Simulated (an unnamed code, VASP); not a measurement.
One calculation of Ce, two programs

```
Ce
1.0
     0.00000    2.26493    2.26493
     2.26493    0.00000    2.26493
     2.26493    2.26493    0.00000
Ce
1
Direct
  0.00000 0.00000 0.00000
```

Alike in both runs: task single point; functional LDA; k mesh 12 × 12 × 12; occupations fermi-dirac, width 0.1 eV; no spin polarisation.

```csv
,VASP,unnamed code
version,VASP 6.6.1,unnamed code
potentials or method,"VASP PAW LDA potentials, release 64 (Ce), cutoff 500 eV","plane waves (420 eV) with PAW, scalar-relativistic"
valence electrons in the cell,12,12
```

The unnamed code gave:

* pressure (GPa): -0.1

Task: Which values does VASP return?

Result: Pressure (GPa): -0.9.

LDA's correlation is that of Perdew and Zunger in VASP and of Perdew and Wang (1992) in the unnamed code.

Neither program's run includes spin-orbit coupling.

Run times:

- unnamed code: 0.97 s of wall time on 2 threads of an Arm Neoverse V1, started by `dft run input.yaml --threads 2 --pin off --max-ram 5120MiB --backend cpu --events-out ev --progress --plain --runs-dir out`.

Each time is that of a single run on a host shared with other jobs, which can slow it. A run may also have computed things that aren't shown. The unnamed code was a development build.
